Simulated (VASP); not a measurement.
Wanted: the native input for a VASP 6.6.1 run.

```
Task                   : single point
Functional             : PBE
Dispersion             : D3(BJ)
Potentials or basis    : VASP PAW PBE potentials, release 64 (Al, N)
Cutoff                 : 520 eV
k mesh                 : 4 × 4 × 1
Occupations            : gaussian, width 0.03 eV
Spin                   : no spin polarisation
Dipole correction      : yes
Further INCAR settings : ALGO = Normal; EDIFF = 1e-06; NBANDS = 66; NELMDL = -8
```

The structure of AlN lies in POSCAR:

```
AlN
1.0
    4.9781719082      0.0000000000      0.0000000000
    0.0000000000      5.3847006221      0.0000000000
    0.0000000000      0.0000000000     21.7721459009
Al N
12 12
Direct
   -0.0151980432      0.6364959720      0.3297516236
    0.4848019568      0.3635040280      0.3297516236
    0.0059958073      0.1644710162      0.3904621980
    0.5059958073      0.8355289838      0.3904621980
    0.0040739935      0.6654368364      0.4649745945
    0.5040739935      0.3345631636      0.4649745945
    0.0040740070      0.1654368357      0.5350254051
    0.5040740070      0.8345631643      0.5350254051
    0.0059958539      0.6644710410      0.6095378022
    0.5059958539      0.3355289590      0.6095378022
   -0.0151978593      0.1364960457      0.6702483866
    0.4848021407      0.8635039543      0.6702483866
    0.6284014585      0.6690465439      0.3209857305
    0.1284014585      0.3309534561      0.3209857305
    0.6241501378      0.1672438764      0.3924911231
    0.1241501378      0.8327561236      0.3924911231
    0.6215764126      0.6687380195      0.4638908561
    0.1215764126      0.3312619805      0.4638908561
    0.6215764339      0.1687380105      0.5361091405
    0.1215764339      0.8312619895      0.5361091405
    0.6241502125      0.6672438366      0.6075088697
    0.1241502125      0.3327561634      0.6075088697
    0.6284015853      0.1690465302      0.6790142701
    0.1284015853      0.8309534698      0.6790142701
```

The input as run:

INCAR

```
SYSTEM = AlN
PREC = Accurate ; ENCUT = 520
EDIFF = 1E-6 ; ISMEAR = 0
SIGMA = 0.03 ; LREAL = .False.
LASPH = .True. ; NELM = 120
ALGO = Normal ; ISIF = 2
LWAVE = .False. ; LCHARG = .False.
LDIPOL = .True. ; IDIPOL = 3
DIPOL = 0.5 0.5 0.500 ; GGA = PE
IVDW = 12 ; NBANDS = 66
GGA_COMPAT = .False. ; NELMDL = -8
```

KPOINTS

```
Automatic mesh
0
Gamma
  4 4 1
  0 0 0
```

Potentials or basis: VASP PAW PBE potentials, release 64 (Al, N).

Launch:

```console
$ cat potpaw_PBE.64/Al/POTCAR potpaw_PBE.64/N/POTCAR > POTCAR
$ mpirun -np 1 vasp_std > vasp.out
```

It gave:

```json
{
  "Largest force": "0.020 eV/Å",
  "Band gap on the k mesh": "3.03 eV",
  "Dispersion energy per atom": "-0.209 eV"
}
```

Wall time 17 min on 1 thread of Oxide Virtual Turin-like Processor, with other jobs on the host, peak memory 0.63 GiB.
